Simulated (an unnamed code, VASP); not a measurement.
One calculation of GaWSeSN, two programs

File INCAR:

```
SYSTEM = GaWSeSN
PREC = Accurate
ENCUT = 520
EDIFF = 1E-6
ISMEAR = 0
SIGMA = 0.04
LREAL = .False.
LASPH = .True.
NELM = 120
ALGO = Normal
ISIF = 2
LWAVE = .False.
LCHARG = .False.
LDIPOL = .True.
IDIPOL = 3
DIPOL = 0.5 0.5 0.514
GGA = PS
NBANDS = 30
GGA_COMPAT = .False.
NELMDL = -8
```

KPOINTS

```
Automatic mesh
0
Gamma
  12 12 1
  0 0 0
```

Contents of POSCAR:

```
GaWSeSN
1.0
    3.2057223132      0.0000000000      0.0000000000
   -1.6028611566      2.7762369607      0.0000000000
    0.0000000000      0.0000000000     21.4000000000
S W Se Ga N
1 1 1 1 1
Direct
    0.6666666667      0.3333333333      0.3470220527
    0.3333333333      0.6666666667      0.4189961950
    0.6666666667      0.3333333333      0.4988123995
    0.3333333333      0.6666666667      0.6531212363
    0.0000000000      0.0000000000      0.6535434436
```

Input for the unnamed code:

```yaml
crystal:
  lattice:
    - [3.2057223132, 0.0, 0.0]
    - [-1.6028611566, 2.7762369607, 0.0]
    - [0.0, 0.0, 21.4]
  atoms:
    - { symbol: S, position: [0.6666666667, 0.3333333333, 0.3470220527] }
    - { symbol: W, position: [0.3333333333, 0.6666666667, 0.418996195] }
    - { symbol: Se, position: [0.6666666667, 0.3333333333, 0.4988123995] }
    - { symbol: Ga, position: [0.3333333333, 0.6666666667, 0.6531212363] }
    - { symbol: "N", position: [0.0, 0.0, 0.6535434436] }
basis:
  ecutwfc: 420
kpoints:
  mp_grid: { grid: [12, 12, 1] }
hamiltonian:
  xc: pbesol
  pseudopotentials: { kind: paw, paw: { folder: soft_1 } }
scf:
  occupations: { method: gaussian, width: 0.04 }
  n_extra_bands: 7
  max_iter: 160
output:
  forces: true
  eigenvalues: true
  write_density: true
  write_potential: true
  elf: true
  volumetric_format: npy
efield:
  axis: 3
  dipole_correction: true
```

Alike in both runs: task single point; functional PBEsol; k mesh 12 × 12 × 1; occupations gaussian, width 0.04 eV; no spin polarisation.

```csv
,VASP,unnamed code
version,VASP 6.6.1,unnamed code
potentials or method,"VASP PAW PBE potentials, release 64 (S, W_sv, Se, Ga_d, N), cutoff 520 eV","scalar-relativistic, plane waves, PAW"
valence electrons in the cell,44,54
```

VASP gave:

```
gap on the k mesh at the Fermi level (eV) : 1.79
least direct gap on the mesh (eV)         : 1.80
rms of the force components (eV/Å)        : 0.042
```

Task: What did the unnamed code give for the same quantities?

Result: gap on the k mesh at the Fermi level (eV): 1.79; least direct gap on the mesh (eV): 1.80; rms of the force components (eV/Å): 0.038.

VASP's potentials were made for PBE, not for PBEsol, and the unnamed code warns of the same on its side. Atom by atom the forces differ by 0.020 eV/Å (rms over components). The functional is the same, so the differences come from potentials, cutoffs and numerics. VASP's potentials hold 44 valence electrons a cell and the unnamed code's 54, so a difference there can come from the potentials and not from the codes. The unnamed code's warnings: xc potential rough in thin density.

Neither program's run includes spin-orbit coupling.

How long it took:

|  | unnamed code | VASP |
| --- | --- | --- |
| wall time | 5.6 s | not given |
| run on | 2 threads | 1 core |
| processor | Intel Xeon 6975P-C (Granite Rapids) | Intel Xeon 8259CL |
| launch command | `dft run input.yaml --threads 2 --pin off --max-ram 5120MiB --backend cpu --events-out ev --progress --plain --runs-dir out` | `mpirun -np 1 vasp_std > vasp.out` |

Each run was timed once on a host shared with other jobs, which can slow it. A time includes anything else that the run computed. The unnamed code was a development build.
